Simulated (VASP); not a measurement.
# TaCdO3 (P1) in VASP: single point with LDA

Aim: the single point of TaCdO3 with LDA.

Program: VASP 6.6.1. These are calculated values, not measurements. Logs are shortened: lines on timing, memory, paths and dates and some standing lists are left out, and cuts for length are marked.

## Step 1: The cell of the first run

The typed cell holds 10 atoms: a = 5.448 Å, b = 5.667 Å, c = 5.650 Å, α = 120.62°, β = 86.91°, γ = 121.08°.

## Step 2: Single point, LDA

File INCAR:

```
PREC = Accurate ; ENCUT = 600
EDIFF = 1E-6 ; ISMEAR = -1
SIGMA = 0.0339 ; LREAL = F
LASPH = T ; NELM = 120
ALGO = Normal ; ISIF = 2
LWAVE = F ; LCHARG = F
NBANDS = 52 ; GGA_COMPAT = F
```

File KPOINTS:

```
Automatic mesh
0
Gamma
  4 5 4
  0 0.5 0
```

File POSCAR:

```
TaCdO3
1.0
    5.4454989500     -0.1151893500      0.1010469700
   -2.8225068500      4.9145304300     -0.0226617300
    0.1500746200     -3.2113460400      4.6464524400
Ta O Cd
2 6 2
Direct
    0.0045220000      0.9984750000      0.9897580000
    0.4991890000      0.9975450000      0.4964350000
    0.8126410000      0.5122910000      0.7582270000
    0.2400610000      0.0522090000      0.7449050000
    0.7023990000      0.9446330000      0.7548720000
    0.7440040000      0.9430350000      0.2497750000
    0.2061080000      0.5124710000      0.2511950000
    0.3084540000      0.0583210000      0.2596000000
    0.2537570000      0.5006310000      0.7451630000
    0.7437320000      0.4934220000      0.2414850000
```

Potentials or basis: VASP PAW LDA potentials, release 64 (Ta_pv, O, Cd).

Launch:

```console
$ cat potpaw_LDA.64/Ta_pv/POTCAR potpaw_LDA.64/O/POTCAR potpaw_LDA.64/Cd/POTCAR > POTCAR
$ mpirun -np 1 vasp_std > vasp.out
```

OUTCAR:

```text
PREC = Accurate
   ENCUT = 600
   EDIFF = 1E-6
   ISMEAR = -1
   LREAL = F
   LASPH = T
   NELM = 120
   ISIF = 2

 ion  position               nearest neighbor table
   1  0.005  0.998  0.990-   4 1.87   5 1.97   3 1.97   6 2.01   8 2.08   7 2.09  10 3.32   9 3.36
                             9 3.39   9 3.42  10 3.43  10 3.46  10 3.49   9 3.52
   2  0.499  0.998  0.496-   6 1.90   7 1.96   4 1.96   8 1.99   3 2.08   5 2.10   9 3.38  10 3.39
                            10 3.40   9 3.40   9 3.41  10 3.44  10 3.48   9 3.50
   3  0.813  0.512  0.758-   1 1.97   2 2.08   9 2.43  10 2.78
   4  0.240  0.052  0.745-   1 1.87   2 1.96   9 2.50  10 2.87  10 2.87
   5  0.702  0.945  0.755-   1 1.97   2 2.10   9 2.42  10 2.81  10 2.82
   6  0.744  0.943  0.250-   2 1.90   1 2.01  10 2.52   9 2.86
   7  0.206  0.512  0.251-   2 1.96   1 2.09  10 2.47   9 2.83   9 2.85
   8  0.308  0.058  0.260-   2 1.99   1 2.08  10 2.43   9 2.75
   9  0.254  0.501  0.745-   5 2.42   3 2.43   4 2.50   8 2.75   7 2.83   7 2.85   6 2.86   1 3.36
                             2 3.38   1 3.39   2 3.40   2 3.41   1 3.42   2 3.50   1 3.52
  10  0.744  0.493  0.241-   8 2.43   7 2.47   6 2.52   3 2.78   5 2.81   5 2.82   4 2.87   4 2.87
                             1 3.32   2 3.39   2 3.40   1 3.43   2 3.44   1 3.46   2 3.48   1 3.49

  LATTYP: Found a triclinic cell.
 ALAT       =     5.4476543476
 B/A-ratio  =     1.0403416330
 C/A-ratio  =     1.0470577997
 COS(alpha) =     0.0040159237
 COS(beta)  =     0.4954465233
 COS(gamma) =     0.5162359927

  Lattice vectors:

 A1 = (  -5.4454989500,   0.1151893500,  -0.1010469700)
 A2 = (  -2.8225068500,   4.9145304300,  -0.0226617300)
 A3 = (  -2.7730667200,  -1.5879950400,  -4.7248376800)

Analysis of symmetry for initial positions (statically):
=====================================================================
 Subroutine PRICEL returns:
 Original cell was already a primitive cell.

 Routine SETGRP: Setting up the symmetry group for a
 triclinic supercell.

 Subroutine GETGRP returns: Found  1 space group operations
 (whereof  1 operations were pure point group operations)
 out of a pool of  2 trial point group operations.

The static configuration has the point symmetry C_1 .

Analysis of symmetry for dynamics (positions and initial velocities):
=====================================================================
 Subroutine PRICEL returns:
 Original cell was already a primitive cell.

 Routine SETGRP: Setting up the symmetry group for a
 triclinic supercell.

 Subroutine GETGRP returns: Found  1 space group operations
 (whereof  1 operations were pure point group operations)
 out of a pool of  2 trial point group operations.

[... 129 lines left out ...]
   EMIN   =  10.00;   EMAX   =-10.00  energy-range for DOS
   EFERMI =   0.00;   METHOD = LEGACY
   ISMEAR =    -1;   SIGMA  =   0.03  broadening in eV -4-tet -1-fermi 0-gaus
   EFERMI_NEDOS =   21; number of points for ismear=-14 and -15
   IALGO  =     38    algorithm
   IMIX   =      4    mixing-type and parameters
     AMIX     =   0.40;   BMIX     =  1.00
     AMIX_MAG =   1.60;   BMIX_MAG =  1.00
  volume/ion in A,a.u.               =      12.33        83.20
  Fermi-wavevector in a.u.,A,eV,Ry     =   1.429040  2.700495 27.785222  2.042156
  Thomas-Fermi vector in A             =   2.549037
   LORBIT       =      0    0 simple, 1 ext, 2 COOP (PROOUT), +10 PAW based schemes
   GGA     = CA    functional components
   LHFCALC =     F    Hartree Fock is set to
   AEXX    =    0.0000 exact exchange contribution
   IVDW    =     0    specifies the selected vdW correction
   LEPSILON=     F    determine dielectric tensor
   LRPA    =     F    only Hartree local field effects (RPA)
 non-spin polarized calculation
  energy-cutoff  :      600.00
  volume of cell :      123.28
 maximum number of plane-waves:      4130
 NGX is ok and might be reduce to    48
   NGX = 21   NGY = 23   NGZ = 23

 number of electron      82.0000000 magnetization

 Free energy of the ion-electron system (eV)
  ---------------------------------------------------
  ext. energy  EPLUGINS =         0.00000000
  ---------------------------------------------------
  free energy    TOTEN  =       -82.97742148 eV

  energy without entropy =      -82.96159762  energy(sigma->0) =      -82.96950955

 E-fermi :   5.0876     XC(G=0): -12.0568

 val. band max:        5.0836498623   @ k =   0.5000  -0.3000   0.2500
 cond. band min:       5.0881871886   @ k =   0.2500   0.5000   0.0000
 fundamental gap:      0.0045373263
 Fermi energy:         5.0875603177

 k-point     1 :      -0.0000    0.1000    0.0000
  band No.  band energies     occupation
      1     -31.5949      2.00000
      2     -31.4449      2.00000
      3     -31.3908      2.00000
      4     -31.3825      2.00000
      5     -31.3236      2.00000
      6     -31.3164      2.00000
[... 1309 lines left out ...]
     51      10.6145      0.00000
     52      11.0041      0.00000

 [... further k-points ...]

------------------------ aborting loop because EDIFF is reached ----------------------------------------

  FORCE on cell =-STRESS in cart. coord.  units (eV):
  Direction    XX          YY          ZZ          XY          YZ          ZX
  --------------------------------------------------------------------------------------
  -------------------------------------------------------------------------------------
  Total        2.3124380     -2.4496897     -1.9877986      4.2127357     -2.5171696     -5.2109978
  in kB       30.0521656    -31.8358725    -25.8331916     54.7482064    -32.7128332    -67.7215007
  external PRESSURE =      -9.2056329 kB  Pullay stress =       0.0000000 kB

 VOLUME and BASIS-vectors are now :
 -----------------------------------------------------------------------------
  energy-cutoff  :      600.00
  volume of cell :      123.28
      direct lattice vectors                 reciprocal lattice vectors
     5.445498950 -0.115189350  0.101046970     0.184634279  0.106350359  0.067539459
    -2.822506850  4.914530430 -0.022661730     0.001709272  0.205113340  0.141706690
     0.150074620 -3.211346040  4.646452440    -0.004006928 -0.001312433  0.214440301

 POSITION                                       TOTAL-FORCE (eV/Angst)
 -----------------------------------------------------------------------------------
     -2.64504      1.72806      4.57669        -0.830127     -0.827486      1.754212
     -0.02274      3.25074      2.33450         0.114196      0.295120      0.428124
      3.09308     -0.01087      3.59357         0.077834     -0.578430     -0.381441
      1.27168     -2.16322      3.48424         0.900441      0.747853     -0.423172
      1.27197      2.13736      3.55705        -0.905919      0.386049     -0.379921
      1.42724      3.74676      1.21438         0.986704      0.439465     -0.392740
     -0.28639      1.68814      1.17638        -0.173990     -0.874392     -0.292338
      1.55403     -0.58258      1.23607        -0.231005      0.338858     -0.313520
      0.08063      0.03816      3.47666        -0.041818      0.022096     -0.022077
      2.69355      1.56378      1.18602         0.103683      0.050867      0.022874
 -----------------------------------------------------------------------------------
    total drift:                                0.000693     -0.000277     -0.000091

  FREE ENERGIE OF THE ION-ELECTRON SYSTEM (eV)
  ---------------------------------------------------
  free  energy   TOTEN  =       -82.9774214828 eV

  energy  without entropy=      -82.9615976237  energy(sigma->0) =      -82.96950955
```

It took 13 min on 1 thread of Intel Xeon 8259CL, shared host; peak memory 0.44 GiB.

Results:

```
Free energy            : -82.9774 eV
Pressure               : -0.9 GPa
Largest force          : 2.110 eV/Å
Band gap on the k mesh : zero (bands 41 and 42 overlap by 1.24 eV)
```

Forces in eV/Å, atoms in the order of the input:
```
Ta  -0.830 -0.827  1.754
Ta   0.114  0.295  0.428
O    0.078 -0.578 -0.381
O    0.900  0.748 -0.423
O   -0.906  0.386 -0.380
O    0.987  0.439 -0.393
O   -0.174 -0.874 -0.292
O   -0.231  0.339 -0.314
Cd  -0.042  0.022 -0.022
Cd   0.104  0.051  0.023
```

Stress tensor (GPa, compression positive):
```
 3.01  5.47 -6.77
 5.47 -3.18 -3.27
-6.77 -3.27 -2.58
```

Levels at points of the mesh, in eV from the Fermi level:
```
           k point  band 37  band 38  band 39  band 40  band 41  band 42  band 43  band 44  band 45  band 46
(0.00, 0.50, 0.00)    -4.46    -4.20    -3.85    -3.53    -0.40     0.64     0.89     1.61     1.75     2.00
(0.50, 0.50, 0.00)    -4.00    -3.94    -3.88    -3.75    -0.11    -0.05     1.29     1.48     1.68     1.74
(0.00, 0.50, 0.50)    -3.98    -3.94    -3.87    -3.74    -0.13    -0.06     1.30     1.50     1.67     1.74
(0.50, 0.50, 0.50)    -4.47    -4.14    -3.87    -3.49    -0.41     0.66     0.87     1.61     1.72     1.94
```

Caveat: the stress differs along the axes, from -3 to 3 GPa; spin-orbit coupling is left out, which moves the levels of the heavy elements; forces of over 1 eV/Å act on the atoms, so gaps and moduli don't describe the material at rest.
